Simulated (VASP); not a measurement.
A run of VASP 6.6.1:

INCAR

```
PREC = Accurate
ENCUT = 500
EDIFF = 1E-6
ISMEAR = 0
SIGMA = 0.15
LREAL = F
LASPH = T
NELM = 120
ALGO = Normal
ISIF = 2
LWAVE = F
LCHARG = T
GGA = PE
LELF = T
LVHAR = T
NBANDS = 20
GGA_COMPAT = F
```

Contents of KPOINTS:

```
Automatic mesh
0
Gamma
  4 4 3
```

The input POSCAR:

```
KNaHCl
1.0
    3.9191453193      0.0000000000      0.0000000000
   -1.9595726597      3.3940794076      0.0000000000
    0.0000000000      0.0000000000      7.0058099127
K Na H Cl
1 1 1 1
Direct
    0.3333333333      0.6666666667     -0.1073700972
    0.6666666667      0.3333333333      0.3462873799
    0.0000000000      0.0000000000      1.1268337038
    0.0000000000      0.0000000000      0.5905490336
```

Potentials or basis: VASP PAW PBE potentials, release 64 (K_sv, Na_pv, H, Cl).

The run is started by

```console
$ cat potpaw_PBE.64/K_sv/POTCAR potpaw_PBE.64/Na_pv/POTCAR potpaw_PBE.64/H/POTCAR potpaw_PBE.64/Cl/POTCAR > POTCAR
$ mpirun -np 1 vasp_std > vasp.out
```

Hardware: 1 thread of Intel Xeon 8259CL, on a shared host.

Task: How long does it take, and how much memory?

Result: Wall time 32 s on 1 thread of Intel Xeon 8259CL, on a shared host, peak memory 0.22 GiB. Counts: scf iterations 14, k points 9.
